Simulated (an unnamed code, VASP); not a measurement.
# Rh: VASP beside the unnamed code

```
Rh
1.0
     2.73700    0.00000    0.00000
    -1.36850    2.37031    0.00000
     0.00000    0.00000    9.12910
Rh
4
Direct
  0.00000 0.00000 0.00000
  0.33333 0.66667 0.25000
  0.00000 0.00000 0.50000
  0.66667 0.33333 0.75000
```

Alike in both runs: task single point; functional LDA; k mesh 18 × 18 × 6; occupations gaussian, width 0.15 eV; no spin polarisation.

|  | VASP | unnamed code |
| --- | --- | --- |
| version | VASP 6.6.1 | unnamed code |
| potentials or method | VASP PAW LDA potentials, release 64 (Rh_pv), cutoff 520 eV | scalar-relativistic, plane waves, PAW |
| valence electrons in the cell | 60 | 68 |

|  | VASP | unnamed code | unnamed code less VASP |
| --- | --- | --- | --- |
| gap on the k mesh at the Fermi level (eV) | none | none | - |
| pressure (GPa) | -25.6 | -26.2 | -0.63 |
| traceless stress, the component that is largest in VASP (GPa) | -3.75 | -3.74 | +0.017 |

LDA's correlation is that of Perdew and Zunger in VASP and of Perdew and Wang (1992) in the unnamed code. A gap of «none» marks a metal or a gap that the smearing closes. VASP's potentials hold 60 valence electrons a cell and the unnamed code's 68, so a difference there can come from the potentials and not from the codes.

Run times:

|  | VASP | unnamed code |
| --- | --- | --- |
| wall time | not given | 16 s |
| run on | 1 core | 2 threads |
| processor | Intel Xeon Platinum 8259CL (Skylake/Cascade Lake) | Arm Neoverse N1 |
| launch command | `mpirun -np 1 vasp_std > vasp.out` | `dft run input.yaml --threads 2 --pin off --max-ram 4096MiB --backend cpu --events-out ev --progress --plain --runs-dir out` |

Each run was timed once on a shared host, so it is rough. A run may also have computed things that aren't shown. The unnamed code was a development build.
